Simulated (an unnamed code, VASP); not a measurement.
**V in VASP and in the unnamed code**

```
V
1.0
    -1.51000    1.51000    1.51000
     1.51000   -1.51000    1.51000
     1.51000    1.51000   -1.51000
V
1
Direct
  0.00000 0.00000 0.00000
```

Alike in both runs: task single point; functional PBE; k mesh 20 × 20 × 20; occupations gaussian, width 0.05 eV; collinear spin.

|  | VASP | unnamed code |
| --- | --- | --- |
| version | VASP 6.6.1 | unnamed code |
| potentials or method | VASP PAW PBE potentials, release 64 (V_sv) | scalar-relativistic, plane waves, PAW |
| plane-wave cutoff (eV) | 520 | 420 |
| valence electrons in the cell | 13 | 13 |

|  | VASP | unnamed code | unnamed code less VASP |
| --- | --- | --- | --- |
| gap on the k mesh at the Fermi level (eV) | none | none | - |
| pressure (GPa) | -3.8 | -4.0 | -0.21 |
| net moment per atom (μB) | 0.00 | 0.00 | -0.002 |

A gap of «none» marks a metal or a gap that the smearing closes. With one functional, cell and mesh, what is left measures potentials, basis and numerics. The unnamed code's warnings: seeded moment not kept.
